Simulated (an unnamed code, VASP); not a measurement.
## GaP in VASP and in the unnamed code

File INCAR:

```
PREC = Accurate ; ENCUT = 520
EDIFF = 1E-6 ; ISMEAR = 0
SIGMA = 0.05 ; LREAL = F
LASPH = T ; NELM = 60
ALGO = Normal ; ISIF = 2
LWAVE = F ; LCHARG = F
GGA = PE ; NBANDS = 16
```

KPOINTS

```
regular mesh
0
Gamma
  8 8 8
```

Contents of POSCAR:

```
GaP
1.0
   -0.0272525000      2.7252500000      2.7252500000
    2.7252500000     -0.0272525000      2.7252500000
    2.6979975000      2.6979975000      0.0000000000
Ga P
1 1
Direct
    0.0000000000      0.0000000000      0.0000000000
    0.7500000000      0.7500000000      0.7500000000
```

Input for the unnamed code:

```yaml
crystal:
  lattice:
    - [-0.0272525, 2.72525, 2.72525]
    - [2.72525, -0.0272525, 2.72525]
    - [2.6979975, 2.6979975, 0.0]
  atoms:
    - { symbol: Ga, position: [0.0, 0.0, 0.0] }
    - { symbol: P, position: [0.75, 0.75, 0.75] }
basis:
  ecutwfc: 420
kpoints:
  mp_grid: { grid: [8, 8, 8] }
hamiltonian:
  xc: pbe
scf:
  occupations: { method: gaussian, width: 0.05 }
output:
  forces: true
  stress: true
  eigenvalues: true
```

Change from the starting cell: strain -0.0200 x Voigt [0, 0, 0, 0, 0, 1], atoms carried along.

Alike in both runs: task single point; functional PBE; k mesh 8 × 8 × 8; occupations gaussian, width 0.05 eV; no spin polarisation.

```csv
,VASP,unnamed code
version,VASP 6.6.1,unnamed code
potentials or method,"VASP PAW PBE potentials, release 64 (Ga_d, P), cutoff 520 eV","scalar-relativistic, plane waves, PAW"
valence electrons in the cell,18,18
```

The unnamed code gave:

| Property | Result |
| --- | --- |
| gap on the k mesh at the Fermi level (eV) | 1.56 |
| least direct gap on the mesh (eV) | 1.78 |
| pressure (GPa) | 2.6 |
| traceless stress, the component that is largest in VASP (GPa) | 1.83 |
| rms of the force components (eV/Å) | 0.091 |

**Question.** Which values does VASP return?

**Answer.** gap on the k mesh at the Fermi level (eV): 1.56; least direct gap on the mesh (eV): 1.78; pressure (GPa): 2.5; traceless stress, the component that is largest in VASP (GPa): 1.82; rms of the force components (eV/Å): 0.090.

Atom by atom the forces differ by 0.001 eV/Å (rms over components).

How long it took:

- unnamed code: 8.2 s of wall time on 1 thread of an Intel Xeon at 2.5 GHz (Skylake/Cascade Lake), started by `dft run input.yaml --threads 1 --pin off --max-ram 2560MiB --backend cpu --events-out ev --progress --plain --runs-dir out`.

Each time is that of a single run on a host shared with other jobs, which can slow it. A run may also have computed things that aren't shown. The unnamed code was a development build.
